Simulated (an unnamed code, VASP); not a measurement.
NiO: VASP beside the unnamed code

```
CELL_PARAMETERS angstrom
0.00000 2.09131 2.09131
2.09131 0.00000 2.09131
4.18262 4.18262 0.00000
ATOMIC_POSITIONS crystal
Ni 0.00000 0.00000 0.00000
Ni 0.00000 0.00000 0.50000
O 0.50000 0.50000 0.25000
O 0.50000 0.50000 0.75000
```

Alike in both runs: task single point; functional LDA; k mesh 8 × 8 × 8; occupations gaussian, width 0.05 eV; collinear spin; Hubbard terms Ni d U = 5.0 eV, J = 0.9 eV.

|  | VASP | unnamed code |
| --- | --- | --- |
| version | VASP 6.6.1 | unnamed code |
| potentials or method | VASP PAW LDA potentials, release 64 (Ni_sv_GW, O) | scalar-relativistic, plane waves, PAW |
| plane-wave cutoff (eV) | 700 | 420 |
| valence electrons in the cell | 48 | 48 |

|  | VASP | unnamed code | unnamed code less VASP |
| --- | --- | --- | --- |
| gap on the k mesh at the Fermi level (eV) | 2.78 | 2.55 | -0.232 |
| least direct gap on the mesh (eV) | 3.20 | 3.01 | -0.194 |
| pressure (GPa) | -12.7 | -10.8 | +1.88 |
| net moment per atom (μB) | 0.00 | 0.00 | 0.000 |
| size of the moment on the site where the two differ most (μB) | 1.63 | 1.58 | -0.044 |

LDA's correlation is that of Perdew and Zunger in VASP and of Perdew and Wang (1992) in the unnamed code. Site moments also hang on the region over which each program counts them. The programs project onto different local orbitals, so the same U acts differently, and such runs can settle in different states.

How long it took:

|  | VASP | unnamed code |
| --- | --- | --- |
| wall time | not given | 7.7 s |
| run on | 1 core | 2 threads |
| processor | Intel Xeon Platinum 8259CL (Skylake/Cascade Lake) | Arm Neoverse V1 |
| launch command | `mpirun -np 1 vasp_std > vasp.out` | `dft run input.yaml --threads 2 --pin off --max-ram 3072MiB --backend cpu --events-out ev --progress --plain --runs-dir out` |

Each run was timed once on a shared host, so it is rough. A time includes anything else that the run computed. The unnamed code was a development build. These times show the scale of the cost.
